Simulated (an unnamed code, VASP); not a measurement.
## SrCl2: VASP beside the unnamed code

INCAR

```
SYSTEM = SrCl2
PREC     = Accurate       ! precision mode
ENCUT    = 500            ! plane-wave cutoff, eV
EDIFF    = 1E-6           ! SCF threshold, eV
ISMEAR   = -5             ! smearing method
SIGMA    = 0.1            ! smearing width, eV
LREAL    = .False.        ! projectors in reciprocal space
LASPH    = .True.         ! aspherical terms in the spheres
NELM     = 120            ! most SCF steps
ALGO     = Normal         ! electronic algorithm
ISIF     = 2              ! what is computed and relaxed
LWAVE    = .False.        ! write WAVECAR
LCHARG   = .True.         ! write CHGCAR
GGA      = PE             ! functional
LELF     = .True.         ! ELF
LVHAR    = .True.       
NBANDS   = 19             ! bands
GGA_COMPAT= .False.
```

Contents of KPOINTS:

```
Automatic mesh
0
Gamma
  6 6 4
  0 0 0
```

Contents of POSCAR:

```
SrCl2
1.0
    4.4072489055      0.0000000000      0.0000000000
   -2.2036244528      3.8167895130      0.0000000000
    0.0000000000      0.0000000000      5.5960650195
Sr Cl
1 2
Direct
    0.0000000000      0.0000000000      0.0000000000
    0.3333333333      0.6666666667      0.2486950203
    0.6666666667      0.3333333333      0.7513049797
```

Input for the unnamed code:

```yaml
crystal:
  lattice:
    - [4.4072489055, 0.0, 0.0]
    - [-2.2036244528, 3.816789513, 0.0]
    - [0.0, 0.0, 5.5960650195]
  atoms:
    - { symbol: Sr, position: [0.0, 0.0, 0.0] }
    - { symbol: Cl, position: [0.3333333333, 0.6666666667, 0.2486950203] }
    - { symbol: Cl, position: [0.6666666667, 0.3333333333, 0.7513049797] }
kpoints:
  mp_grid: { grid: [6, 6, 4] }
hamiltonian:
  xc: pbe
scf:
  occupations: { method: tetrahedron }
  n_extra_bands: 4
output:
  forces: true
  stress: true
  eigenvalues: true
```

Alike in both runs: task single point; functional PBE; k mesh 6 × 6 × 4; occupations tetrahedron; no spin polarisation.

|  | VASP | unnamed code |
| --- | --- | --- |
| version | VASP 6.6.1 | unnamed code |
| potentials or method | VASP PAW PBE potentials, release 64 (Sr_sv, Cl) | plane waves |
| plane-wave cutoff (eV) | 500 | 420 |
| valence electrons in the cell | 24 | 24 |

```tsv
	VASP	unnamed code	unnamed code less VASP
gap on the k mesh at the Fermi level (eV)	5.16	5.16	+0.005
pressure (GPa)	1.3	1.2	-0.08
traceless stress, the component that is largest in VASP (GPa)	0.02	0.05	+0.032
rms of the force components (eV/Å)	0.011	0.001	-0.0104
```

Atom by atom the forces differ by 0.010 eV/Å (rms over components). The unnamed code's warnings: band table not solved further, tetrahedron derivatives may miss energy slope.

Run times:

- unnamed code: 1.3 s of wall time on 4 threads of an Arm Neoverse N1, started by `dft run input.yaml --threads 4 --pin off --max-ram 3686MiB --backend cpu --events-out ev --progress --plain --runs-dir out`.

Each time is that of a single run on a shared host, so it is rough. A run may also have computed things that aren't shown. The unnamed code was a development build.
